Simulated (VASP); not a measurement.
Crystal: Ba2YGeO6.

```
CELL_PARAMETERS angstrom
0.00000 4.24078 4.24078
4.24078 0.00000 4.24078
4.24078 4.24078 0.00000
ATOMIC_POSITIONS crystal
O 0.73430 0.26570 0.26570
O 0.26570 0.73430 0.26570
O 0.26570 0.73430 0.73430
O 0.73430 0.26570 0.73430
O 0.26570 0.26570 0.73430
O 0.73430 0.73430 0.26570
Ba 0.25000 0.25000 0.25000
Ba 0.75000 0.75000 0.75000
Y 0.00000 0.00000 0.00000
Ge 0.50000 0.50000 0.50000
```

Base run:

- Program: VASP 6.6.1
- Functional: PBE
- Dispersion: D4
- Potentials or basis: VASP PAW PBE potentials, release 64 (O, Ba_sv, Y_sv, Ge_d)
- Cutoff: 600 eV
- k mesh: 4 × 4 × 4
- Occupations: gaussian, width 0.05 eV
- Spin: no spin polarisation

Its results: band gap on the k mesh zero (an odd number of electrons rules out a gap without spin polarisation); pressure -7.0 GPa; largest force 0.560 eV/Å.

The run is repeated on the same cell with these changes: dispersion from D4 to none; occupations from gaussian, width 0.05 eV to fermi-dirac, width 0.1 eV. What comes out?

Band gap on the k mesh zero (an odd number of electrons rules out a gap without spin polarisation); pressure -4.9 GPa; largest force 0.572 eV/Å.

Caveats: the cell stands under tension; spin-orbit coupling is left out, which moves the levels of the heavy elements; an odd number of electrons without spin polarisation forces a metal; a magnetic or distorted state may lie lower.

Wall times with 10 atoms in the input: PBE single point, 2 min; PBE+D4 single point, 2.1 min. They ran on one MPI rank of Intel Xeon 8481C. Launch command: `mpirun -np 1 vasp_std > vasp.out`. The times give a sense of scale, and aren't a controlled comparison. The hosts were shared, so the times are rough.
